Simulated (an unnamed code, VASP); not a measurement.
In in VASP and in the unnamed code

```xyz
1
Lattice="-1.8629 1.8629 1.8629 1.8629 -1.8629 1.8629 1.8629 1.8629 -1.8629" Properties=species:S:1:pos:R:3 pbc="T T T"
In    0.0000    0.0000    0.0000
```

Alike in both runs: task single point; functional LDA; k mesh 14 × 14 × 14; occupations fermi-dirac, width 0.1 eV; no spin polarisation.

```csv
,VASP,unnamed code
version,VASP 6.6.1,unnamed code
potentials or method,"VASP PAW LDA potentials, release 64 (In_d), cutoff 520 eV","plane waves (420 eV) with PAW, scalar-relativistic"
valence electrons in the cell,13,13
```

```csv
,VASP,unnamed code,unnamed code less VASP
pressure (GPa),-1.8,-1.8,0.00
```

LDA's correlation is that of Perdew and Zunger in VASP and of Perdew and Wang (1992) in the unnamed code.
